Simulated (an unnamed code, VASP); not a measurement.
## AgCl in VASP and in the unnamed code

Contents of POSCAR:

```
AgCl
1.0
    0.0000000000      2.7350000000      2.7350000000
    2.7350000000      0.0000000000      2.7350000000
    2.7350000000      2.7350000000      0.0000000000
Ag Cl
1 1
Direct
    0.0000000000      0.0000000000      0.0000000000
    0.5000000000      0.5000000000      0.5000000000
```

INCAR.step1

```
SYSTEM = AgCl
PREC = Accurate
ENCUT = 520
EDIFF = 1E-5
ISMEAR = -1
SIGMA = 0.05
LREAL = .False.
LASPH = .True.
NELM = 80
ALGO = Normal
ISIF = 2
LWAVE = .True.
NBANDS = 16
GGA = PE
```

The input INCAR.step2:

```
SYSTEM = AgCl
PREC = Accurate
ENCUT = 520
EDIFF = 1E-7
ISMEAR = -1
SIGMA = 0.05
LREAL = .False.
LASPH = .True.
NELM = 80
ALGO = Normal
ISIF = 2
LWAVE = .False.
LCHARG = .True.
GGA = PE
LHFCALC = .True.
AEXX = 0.25
HFSCREEN = 0.6
PRECFOCK = Normal
LELF = .True.
LVHAR = .True.
NBANDS = 16
ISTART = 1
```

KPOINTS

```
Automatic mesh
0
Gamma
  4 4 4
  0 0 0
```

input.yaml

```yaml
crystal:
  lattice:
    - [0.0, 2.735, 2.735]
    - [2.735, 0.0, 2.735]
    - [2.735, 2.735, 0.0]
  atoms:
    - { symbol: Ag, position: [0.0, 0.0, 0.0] }
    - { symbol: Cl, position: [0.5, 0.5, 0.5] }
hamiltonian:
  xc: { exchange: pbe, correlation: pbe, exx: { coeff: 0.25, omega: 0.6 } }
  pseudopotentials: { kind: paw }
kpoints:
  mp_grid: { grid: [4, 4, 4] }
scf:
  occupations: { method: fermi_dirac, width: 0.05 }
output:
  forces: true
  stress: true
  eigenvalues: true
  write_density: true
  write_potential: true
  elf: true
  volumetric_format: npy
```

Alike in both runs: task single point; functional PBE-based screened hybrid with a share of 0.25 of exact exchange and HFSCREEN = 0.6; k mesh 4 × 4 × 4; occupations fermi-dirac, width 0.05 eV; no spin polarisation.

|  | VASP | unnamed code |
| --- | --- | --- |
| version | VASP 6.6.1 | unnamed code |
| potentials or method | VASP PAW PBE potentials, release 64 (Ag, Cl) | unnamed-code PAW |
| plane-wave cutoff (eV) | 520 | 420 |
| valence electrons in the cell | 18 | 26 |

|  | VASP | unnamed code | unnamed code less VASP |
| --- | --- | --- | --- |
| gap on the k mesh at the Fermi level (eV) | 1.66 | 1.67 | +0.016 |
| least direct gap on the mesh (eV) | 4.03 | 4.04 | +0.008 |
| pressure (GPa) | 3.9 | 4.0 | +0.15 |

VASP's potentials were made for PBE, not for PBE-based screened hybrid. VASP's potentials hold 18 valence electrons a cell and the unnamed code's 26, so a difference there can come from the potentials and not from the codes.

The k mesh is coarse, so the values compare programs but aren't converged.

Cost of the runs:

- unnamed code: 6.1 s of wall time on 2 threads of an Arm Neoverse V2, started by `dft run input.yaml --threads 2 --pin off --max-ram 5632MiB --backend cpu --events-out ev --progress --plain --runs-dir out`.

Each run was timed once on a host shared with other jobs, which can slow it. A time includes anything else that the run computed. The unnamed code was a development build.
